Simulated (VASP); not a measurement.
# SiC3 (Pm-3m) in VASP: further runs

SiC3 is run at these levels: PBE; tasks: relaxation of cell and atoms, single point.

Program: VASP 6.6.1. These are calculated values, not measurements. Logs are shortened: lines on timing, memory, paths and dates and some standing lists are left out, and cuts for length are marked.

### Step 1. The cell of the first run

The structure is cubic, space group Pm-3m (No. 221). Conventional cell: a = 3.212 Å, b = 3.212 Å, c = 3.212 Å, α = 90.00°, β = 90.00°, γ = 90.00°. Within 3.0 Å of Si (site symmetry m-3m) lie 12 C at 2.27 Å. Within 3.0 Å of C (site symmetry 4/mmm) lie 4 Si at 2.27 Å and 8 C at 2.27 Å.

### Step 2. Relaxation of cell and atoms, PBE

INCAR reads:

```
PREC     = Accurate       # precision mode
ENCUT    = 600            # plane-wave cutoff, eV
EDIFF    = 1E-7           # SCF threshold, eV
ISMEAR   = 0              # smearing method
SIGMA    = 0.1            # smearing width, eV
LREAL    = False          # projectors in reciprocal space
LASPH    = True           # aspherical terms in the spheres
NELM     = 120            # most SCF steps
ALGO     = Normal         # electronic algorithm
ISIF     = 3              # what is computed and relaxed
LWAVE    = False          # write WAVECAR
LCHARG   = False          # write CHGCAR
GGA      = PE             # functional
IBRION   = 2              # ionic algorithm
NSW      = 100            # ionic steps
EDIFFG   = -0.01          # ionic threshold
GGA_COMPAT= False        
NELMIN   = 4
```

KPOINTS reads:

```
Automatic mesh
0
Gamma
  14 14 14
```

POSCAR reads:

```
SiC3
1.0
    3.2123187414      0.0000000000      0.0000000000
    0.0000000000      3.2123187414      0.0000000000
    0.0000000000      0.0000000000      3.2123187414
Si C
1 3
Direct
    0.5000000000      0.5000000000      0.5000000000
    0.0000000000      0.0000000000      0.5000000000
    0.5000000000      0.0000000000      0.0000000000
    0.0000000000      0.5000000000      0.0000000000
```

Potentials or basis: VASP PAW PBE potentials, release 64 (Si, C).

Run with:

```sh
$ cat potpaw_PBE.64/Si/POTCAR potpaw_PBE.64/C/POTCAR > POTCAR
$ mpirun -np 1 vasp_std > vasp.out
```

OUTCAR:

```text
PREC = Accurate
   ENCUT = 600
   EDIFF = 1E-7
   ISMEAR = 0
   LREAL = False
   LASPH = True
   NELM = 120
   ISIF = 3
   GGA = PE
   IBRION = 2
   NSW = 100
   EDIFFG = -0.01
   NELMIN = 4

 ion  position               nearest neighbor table
   1  0.500  0.500  0.500-   2 2.27   3 2.27   4 2.27   3 2.27   4 2.27   2 2.27   3 2.27   3 2.27
                             2 2.27   4 2.27   4 2.27   2 2.27
   2  0.000  0.000  0.500-   1 2.27   1 2.27   1 2.27   1 2.27
   3  0.500  0.000  0.000-   1 2.27   1 2.27   1 2.27   1 2.27
   4  0.000  0.500  0.000-   1 2.27   1 2.27   1 2.27   1 2.27

  LATTYP: Found a simple cubic cell.
 ALAT       =     3.2123187414

  Lattice vectors:

 A1 = (   3.2123187414,   0.0000000000,   0.0000000000)
 A2 = (   0.0000000000,   3.2123187414,   0.0000000000)
 A3 = (   0.0000000000,   0.0000000000,   3.2123187414)

Analysis of symmetry for initial positions (statically):
=====================================================================
 Subroutine PRICEL returns:
 Original cell was already a primitive cell.

 Routine SETGRP: Setting up the symmetry group for a
 simple cubic supercell.

 Subroutine GETGRP returns: Found 48 space group operations
 (whereof 48 operations were pure point group operations)
 out of a pool of 48 trial point group operations.

The static configuration has the point symmetry O_h .

Analysis of symmetry for dynamics (positions and initial velocities):
=====================================================================
 Subroutine PRICEL returns:
 Original cell was already a primitive cell.

 Routine SETGRP: Setting up the symmetry group for a
 simple cubic supercell.

 Subroutine GETGRP returns: Found 48 space group operations
 (whereof 48 operations were pure point group operations)
 out of a pool of 48 trial point group operations.

The dynamic configuration has the point symmetry O_h .

 Subroutine INISYM returns: Found 48 space group operations
 (whereof 48 operations are pure point group operations),
 and found     1 'primitive' translations

----------------------------------------------------------------------------------------

                                     Primitive cell

  volume of cell :      33.1479

  direct lattice vectors                    reciprocal lattice vectors
     3.212318741  0.000000000  0.000000000     0.311301611  0.000000000  0.000000000
     0.000000000  3.212318741  0.000000000     0.000000000  0.311301611  0.000000000
     0.000000000  0.000000000  3.212318741     0.000000000  0.000000000  0.311301611

  length of vectors
     3.212318741  3.212318741  3.212318741     0.311301611  0.311301611  0.311301611

  position of ions in fractional coordinates (direct lattice)
     0.500000000  0.500000000  0.500000000
     0.000000000  0.000000000  0.500000000
     0.500000000  0.000000000  0.000000000
     0.000000000  0.500000000  0.000000000

  ion indices of the primitive-cell ions
   primitive index   ion index
                 1           1
                 2           2
                 3           3
                 4           4

----------------------------------------------------------------------------------------

 KPOINTS: Automatic mesh

Automatic generation of k-mesh.
 Grid dimensions read from file:
 generate k-points for:   14   14   14

 Generating k-lattice:

  Cartesian coordinates                     Fractional coordinates (reciprocal lattice)
     0.022235829  0.000000000  0.000000000     0.071428571  0.000000000  0.000000000
     0.000000000  0.022235829  0.000000000     0.000000000  0.071428571  0.000000000
     0.000000000  0.000000000  0.022235829     0.000000000  0.000000000  0.071428571

  Length of vectors
     0.022235829  0.022235829  0.022235829

  Shift w.r.t. Gamma in fractional coordinates (k-lattice)
     0.000000000  0.000000000  0.000000000

 Subroutine IBZKPT returns following result:
 ===========================================

 Found    120 irreducible k-points:

 Following reciprocal coordinates:
            Coordinates               Weight
  0.000000  0.000000  0.000000      1.000000
  0.071429  0.000000  0.000000      6.000000
  0.142857  0.000000  0.000000      6.000000
  0.214286  0.000000  0.000000      6.000000
  0.285714  0.000000  0.000000      6.000000
  0.357143  0.000000  0.000000      6.000000
[... 16 lines left out ...]
  0.285714  0.214286  0.000000     24.000000
  0.357143  0.214286  0.000000     24.000000
 [... further k-points ...]
   k-points           NKPTS =    120   k-points in BZ     NKDIM =    120   number of bands    NBANDS=     12
   number of dos      NEDOS =    301   number of ions     NIONS =      4
   total plane-waves  NPLWV =  21952
   dimension x,y,z NGX =    28 NGY =   28 NGZ =   28
   dimension x,y,z NGXF=    56 NGYF=   56 NGZF=   56
   ions per type =               1   3
   NGX,Y,Z   is equivalent  to a cutoff of  14.49, 14.49, 14.49 a.u.
   NGXF,Y,Z  is equivalent  to a cutoff of  28.98, 28.98, 28.98 a.u.
 SYSTEM =  unknown system
   PREC   = accura    normal or accurate (medium, high low for compatibility)
   ISTART =      0    job   : 0-new  1-cont  2-samecut
   ICHARG =      2    charge: 1-file 2-atom 10-const
   ISPIN  =      1    spin polarized calculation?
   LNONCOLLINEAR =      F non collinear calculations
   LSORBIT =      F    spin-orbit coupling
   LASPH  =      T    aspherical Exc in radial PAW
   ENCUT  =  600.0 eV  44.10 Ry    6.64 a.u.   6.42  6.42  6.42*2*pi/ulx,y,z
   NELM   =    120;   NELMIN=  4; NELMDL= -5     # of ELM steps
   EDIFF  = 0.1E-06   stopping-criterion for ELM
   LREAL  =      F    real-space projection
   EDIFFG = -.1E-01   stopping-criterion for IOM
   NSW    =    100    number of steps for IOM
   IBRION =      2    ionic relax: 0-MD 1-quasi-New 2-CG
   NFREE  =      1    steps in history (QN), initial steepest desc. (CG)
   ISIF   =      3    stress and relaxation
   ISYM   =      2    0-nonsym 1-usesym 2-fastsym
   POTIM  = 0.5000    time-step for ionic-motion
   TEBEG  =    0.0;   TEEND  =   0.0 temperature during run
   PSTRESS=    0.0 pullay stress
   NELECT =      16.0000    total number of electrons
   NUPDOWN=      -1.0000    fix difference up-down
   EMIN   =  10.00;   EMAX   =-10.00  energy-range for DOS
   EFERMI =   0.00;   METHOD = LEGACY
   ISMEAR =     0;   SIGMA  =   0.10  broadening in eV -4-tet -1-fermi 0-gaus
   EFERMI_NEDOS =   21; number of points for ismear=-14 and -15
   IALGO  =     38    algorithm
   IMIX   =      4    mixing-type and parameters
     AMIX     =   0.40;   BMIX     =  1.00
     AMIX_MAG =   1.60;   BMIX_MAG =  1.00
  volume/ion in A,a.u.               =       8.29        55.92
  Fermi-wavevector in a.u.,A,eV,Ry     =   1.284191  2.426769 22.437991  1.649146
  Thomas-Fermi vector in A             =   2.416399
   LORBIT       =      0    0 simple, 1 ext, 2 COOP (PROOUT), +10 PAW based schemes
   GGA     = PE    functional components
   LHFCALC =     F    Hartree Fock is set to
   AEXX    =    0.0000 exact exchange contribution
   IVDW    =     0    specifies the selected vdW correction
   LEPSILON=     F    determine dielectric tensor
   LRPA    =     F    only Hartree local field effects (RPA)
 conjugate gradient relaxation of ions
 non-spin polarized calculation
 Gauss-broadening in eV      SIGMA  =   0.10
  energy-cutoff  :      600.00
  volume of cell :       33.15
 maximum number of plane-waves:      1141
 NGX is ok and might be reduce to    28

--------------------------------------- Ionic step        1  -------------------------------------------

 number of electron      16.0000000 magnetization

 Free energy of the ion-electron system (eV)
  ---------------------------------------------------
  ext. energy  EPLUGINS =         0.00000000
  ---------------------------------------------------
  free energy    TOTEN  =       -20.49152753 eV

  energy without entropy =      -20.48400650  energy(sigma->0) =      -20.48776702

------------------------ aborting loop because EDIFF is reached ----------------------------------------

  FORCE on cell =-STRESS in cart. coord.  units (eV):
  Direction    XX          YY          ZZ          XY          YZ          ZX
  --------------------------------------------------------------------------------------
  -------------------------------------------------------------------------------------
  Total       -0.3220050     -0.3220050     -0.3220050     -0.0000000     -0.0000000     -0.0000000
  in kB      -15.5638578    -15.5638578    -15.5638578     -0.0000000     -0.0000000     -0.0000000
  external PRESSURE =     -15.5638578 kB  Pullay stress =       0.0000000 kB
[... 61 lines left out ...]
  energy  without entropy=      -20.4858357135  energy(sigma->0) =      -20.48942146

--------------------------------------- Ionic step        3  -------------------------------------------

 number of electron      16.0000000 magnetization

 Free energy of the ion-electron system (eV)
  ---------------------------------------------------
  ext. energy  EPLUGINS =         0.00000000
  ---------------------------------------------------
  free energy    TOTEN  =       -20.49307904 eV

  energy without entropy =      -20.48585087  energy(sigma->0) =      -20.48946496

 E-fermi :   9.8341     XC(G=0): -12.5286

 val. band max:        9.8260509378   @ k =   0.4286   0.4286   0.1429
 cond. band min:       9.8468958196   @ k =   0.5000   0.2857   0.2143
 fundamental gap:      0.0208448818
 Fermi energy:         9.8341283073

 k-point     1 :       0.0000    0.0000    0.0000
  band No.  band energies     occupation
      1      -8.4986      2.00000
      2       2.9601      2.00000
      3       2.9601      2.00000
      4       3.1520      2.00000
      5       3.1520      2.00000
      6       3.1520      2.00000
      7       8.3640      2.00000
      8      11.0092      0.00000
      9      11.0092      0.00000
     10      11.0092      0.00000
     11      13.4263      0.00000
     12      13.4263      0.00000
[... 331 lines left out ...]
 k-point    24 :       0.3571    0.2143    0.0000
  band No.  band energies     occupation
      1      -6.3196      2.00000
      2      -2.8089      2.00000
      3       0.6164      2.00000
      4       3.9516      2.00000
      5       5.2036      2.00000
      6       6.3170      2.00000
      7       8.3584      2.00000
      8       8.5874      2.00000
      9      10.7587      0.00000
     10      11.5075      0.00000
     11      11.8072      0.00000
     12      13.2646      0.00000

 [... further k-points ...]

------------------------ aborting loop because EDIFF is reached ----------------------------------------

  FORCE on cell =-STRESS in cart. coord.  units (eV):
  Direction    XX          YY          ZZ          XY          YZ          ZX
  --------------------------------------------------------------------------------------
  -------------------------------------------------------------------------------------
  Total        0.0001663      0.0001663      0.0001663     -0.0000000      0.0000000      0.0000000
  in kB        0.0081179      0.0081179      0.0081179     -0.0000000      0.0000000      0.0000000
  external PRESSURE =       0.0081179 kB  Pullay stress =       0.0000000 kB
[... 19 lines left out ...]
  FREE ENERGIE OF THE ION-ELECTRON SYSTEM (eV)
  ---------------------------------------------------
  free  energy   TOTEN  =       -20.4930790430 eV

  energy  without entropy=      -20.4858508736  energy(sigma->0) =      -20.48946496

 reached required accuracy - stopping structural energy minimisation
```

Run time: 1.8 min. Hardware: 1 thread of Intel Xeon (Emerald Rapids), shared host; peak memory 0.19 GiB.

What came out:

```
Free energy                           : -20.4931 eV
Relaxed volume                        : 8.21 Å³/atom
Relaxed cell                          : a = 3.202 Å, b = 3.202 Å, c = 3.202 Å, α = 90.00°, β = 90.00°, γ = 90.00°
Space group after relaxing (to 0.1 Å) : Pm-3m (No. 221)
Energy gained by relaxing             : 0.4 meV/atom
Ionic steps                           : 3
Pressure after relaxing               : 0.0 GPa
Band gap on the k mesh                : zero (bands 8 and 9 overlap by 3.41 eV)
```

Step by step:
```
step  energy change (eV)  largest force (eV/Å)  pressure (GPa)  volume (Å³)
   1              0.0000                0.0000           -1.56        33.15
   2             -0.0015                0.0000            0.34        32.76
   3             -0.0016                0.0000            0.00        32.83
```

Final structure:
```yaml
crystal:
  lattice:
    - [3.20204, 0.00000, 0.00000]
    - [0.00000, 3.20204, 0.00000]
    - [0.00000, 0.00000, 3.20204]
  atoms:
    - { symbol: Si, position: [0.50000, 0.50000, 0.50000] }
    - { symbol: C, position: [0.00000, 0.00000, 0.50000] }
    - { symbol: C, position: [0.50000, 0.00000, 0.00000] }
    - { symbol: C, position: [0.00000, 0.50000, 0.00000] }
```

### Step 3. Single point, PBE, collinear spin

This run uses another cell than the first one, of 13.41 Å³/atom.

INCAR reads:

```
SYSTEM = SiC3
  ALGO = Normal
  EDIFF = 1E-6
  ENCUT = 600
  GGA = PE
  GGA_COMPAT = .False.
  ISIF = 2
  ISMEAR = 0
  ISPIN = 2
  LASPH = .True.
  LCHARG = .False.
  LORBIT = 11
  LREAL = .False.
  LWAVE = .False.
  MAGMOM = 0 1 1 1
  NBANDS = 20
  NELM = 200
  PREC = Accurate
  SIGMA = 0.1
```

KPOINTS reads:

```
k-points
0
Gamma
  4 4 4
  0 0 0
```

POSCAR reads:

```
SiC3
1.0
    3.7713073200      0.0000000000      0.0000000000
    0.0000000000      3.7713073200      0.0000000000
    0.0000000000      0.0000000000      3.7713073200
Si C
1 3
Direct
    0.5000000000      0.5000000000      0.5000000000
    0.0000000000      0.0000000000      0.5000000000
    0.5000000000      0.0000000000      0.0000000000
    0.0000000000      0.5000000000      0.0000000000
```

Potentials or basis: VASP PAW PBE potentials, release 64 (Si, C).

Run with:

```sh
$ cat potpaw_PBE.64/Si/POTCAR potpaw_PBE.64/C/POTCAR > POTCAR
$ mpirun -np 1 vasp_std > vasp.out
```

Wall time 22 s (1 thread of Intel Xeon 8481C, shared host); peak memory 0.18 GiB.

It converged, with:

```yaml
Free_energy: -17.8318 eV
Pressure: -26.1 GPa
Net_moment: 0.22 μB per cell
Site_moments: Si -0.01; C +0.04 μB
Valence_electrons_inside_the_program's_atomic_spheres: Si 1.38; C 1.99
```

Levels at points of the mesh, in eV from the Fermi level:
Spin up:
```
           k point  band 4  band 5  band 6  band 7  band 8  band 9  band 10  band 11  band 12  band 13
(0.00, 0.00, 0.00)   -3.88   -3.88   -3.88   -3.32    0.84    0.84     0.84     2.21     2.21     2.21
(0.50, 0.00, 0.00)   -4.34   -2.12   -2.12   -1.68   -1.68   -0.72     0.46     2.26     2.26     2.52
(0.50, 0.50, 0.00)   -7.73   -1.38   -1.38   -1.37   -0.65   -0.65    -0.01     0.51     2.29     2.72
(0.50, 0.50, 0.50)   -5.47   -5.21   -5.21   -5.21   -4.57    2.86     2.86     2.86     3.18     3.18
```
Spin down:
```csv
k point,band 5,band 6,band 7,band 8,band 9,band 10,band 11,band 12
"(0.00, 0.00, 0.00)",-3.81,-3.81,-3.31,0.97,0.97,0.97,2.26,2.26
"(0.50, 0.00, 0.00)",-2.03,-2.03,-1.59,-1.59,-0.61,0.51,2.35,2.35
"(0.50, 0.50, 0.00)",-1.31,-1.29,-1.29,-0.53,-0.53,0.04,0.58,2.29
"(0.50, 0.50, 0.50)",-5.14,-5.14,-5.14,-4.53,3.01,3.01,3.01,3.23
```

Caveat: the k points lie up to 0.42 Å⁻¹ apart; a moment this small can come from the mesh or the smearing.

The gap in the log of VASP goes by the Fermi energy; the results here count the filled bands.